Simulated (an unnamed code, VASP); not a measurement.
## SnO2 in VASP and in the unnamed code

```
Sn O
1.0
     4.75145    0.00000    0.00000
     0.00000    4.73583    0.00000
     0.00000    0.00000    3.19541
Sn O
2 4
Direct
  0.50000 0.50000 0.50000
  0.00000 0.00000 0.00000
  0.30459 0.30641 0.00000
  0.80459 0.19359 0.50000
  0.19541 0.80641 0.50000
  0.69541 0.69359 0.00000
```

Alike in both runs: functional r2SCAN; dispersion rVV10; k mesh 4 × 4 × 6; occupations gaussian, width 0.1 eV; no spin polarisation.

The unnamed code relaxed the structure, and its values are those at the end. VASP's run is a single point on that final structure, the one shown.

|  | VASP | unnamed code |
| --- | --- | --- |
| version | VASP 6.6.1 | unnamed code |
| potentials or method | VASP PAW PBE potentials, release 64 (Sn_d, O) | scalar-relativistic, plane waves, PAW |
| plane-wave cutoff (eV) | 660 | 500 |
| valence electrons in the cell | 52 | 52 |

```csv
,VASP,unnamed code,unnamed code less VASP
gap on the k mesh at the Fermi level (eV),1.86,1.85,-0.014
least direct gap on the mesh (eV),1.86,1.85,-0.014
pressure (GPa),1.3,0.1,-1.23
rms of the force components (eV/Å),0.005,0.017,+0.0122
```

VASP's potentials were made for PBE, not for r2SCAN.

Run times:

- unnamed code: 27 s of wall time on 4 threads of an Intel Xeon Platinum 8259CL (Skylake/Cascade Lake), started by `dft run input.yaml --threads 4 --pin off --max-ram 10240MiB --backend cpu --events-out ev --progress --plain --runs-dir out`.

Each run was timed once on a host shared with other jobs, which can slow it. The unnamed code's time covers its whole relaxation, of 5 steps. The unnamed code was a development build.
